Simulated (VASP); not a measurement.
Write the native input for VASP 6.6.1 that does the following.

```yaml
Task: single point
Functional: PBEsol
Potentials_or_basis: VASP PAW PBE potentials, release 64 (Co, O)
Cutoff: 520 eV
k_mesh: 16 × 16 × 16
Occupations: gaussian, width 0.1 eV
Spin: collinear spin, ferromagnetic start
Starting_moments: "[2.74, 0.35] μB"
Dipole_correction: no
Further_INCAR_settings: ALGO = Normal; EDIFF = 1e-06; NBANDS = 18
```

The structure of CoO lies in POSCAR:

```
CoO
1.0
    0.0000000000      2.0831436472      2.0831436472
    2.0831436472      0.0000000000      2.0831436472
    2.0831436472      2.0831436472      0.0000000000
Co O
1 1
Direct
    0.0000000000      0.0000000000      0.0000000000
    0.5000000000      0.5000000000      0.5000000000
```

These files were run (other wordings do the same):

INCAR

```
SYSTEM = CoO
PREC = Accurate ; ENCUT = 520
EDIFF = 1E-6 ; ISMEAR = 0
SIGMA = 0.1 ; LREAL = .False.
LASPH = .True. ; NELM = 150
ALGO = Normal ; ISIF = 2
LWAVE = .False. ; LCHARG = .False.
ISPIN = 2 ; MAGMOM = 2.74 0.35
LORBIT = 11 ; LMAXMIX = 4
GGA = PS ; NBANDS = 18
```

KPOINTS

```
Automatic mesh
0
Gamma
  16 16 16
  0 0 0
```

Potentials or basis: VASP PAW PBE potentials, release 64 (Co, O).

The run is started by

```console
$ cat potpaw_PBE.64/Co/POTCAR potpaw_PBE.64/O/POTCAR > POTCAR
$ mpirun -np 1 vasp_std > vasp.out
```

It gave:

- Pressure: -0.9 GPa
- Net moment: 2.69 μB per cell
- Site moments: Co +2.38; O +0.26 μB
- Valence electrons inside the program's atomic spheres: Co 7.93; O 4.98

Caveat: the PAW data sets were made with another functional, which shifts forces and pressure a little; a cell with one magnetic atom can't hold antiferromagnetic order, which such compounds often take.

Run time: 54 s on 1 thread of Intel Xeon 8481C (shared host), peak memory 0.21 GiB.
